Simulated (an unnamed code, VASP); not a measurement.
# Au in VASP and in the unnamed code

```
CELL_PARAMETERS angstrom
-3.04882 3.46900 1.37908
3.46900 -3.04882 1.37908
1.99430 1.99430 -0.60953
ATOMIC_POSITIONS crystal
Au 0.00744 0.99256 0.00000
Au 0.74256 0.25744 0.50000
```

Alike in both runs: task single point; functional PBE; k mesh 13 × 13 × 12; occupations fermi-dirac, width 0.1 eV; no spin polarisation.

|  | VASP | unnamed code |
| --- | --- | --- |
| version | VASP 6.6.1 | unnamed code |
| potentials or method | VASP PAW PBE potentials, release 64 (Au) | plane waves (420 eV) with PAW, scalar-relativistic |
| plane-wave cutoff (eV) | 500 | 420 |
| valence electrons in the cell | 22 | 38 |

The unnamed code gave:

| Item | Value |
| --- | --- |
| pressure (GPa) | -0.1 |
| traceless stress, the component that is largest in VASP (GPa) | -0.84 |

Estimate VASP's values.

pressure (GPa): -0.3; traceless stress, the component that is largest in VASP (GPa): -0.82.

VASP's potentials hold 22 valence electrons a cell and the unnamed code's 38, so a difference there can come from the potentials and not from the codes.

Spin-orbit coupling is off throughout.

Run times:

|  | VASP | unnamed code |
| --- | --- | --- |
| wall time | not given | 24 s |
| run on | 1 core | 1 thread |
| processor | virtual AMD Turin | Intel Xeon Platinum 8259CL (Skylake/Cascade Lake) |
| launch command | `mpirun -np 1 vasp_std > vasp.out` | `dft run input.yaml --threads 1 --pin off --max-ram 3584MiB --backend cpu --events-out ev --progress --plain --runs-dir out` |

Each time is that of a single run on a shared host, so it is rough. A run may also have computed things that aren't shown. The unnamed code was a development build.
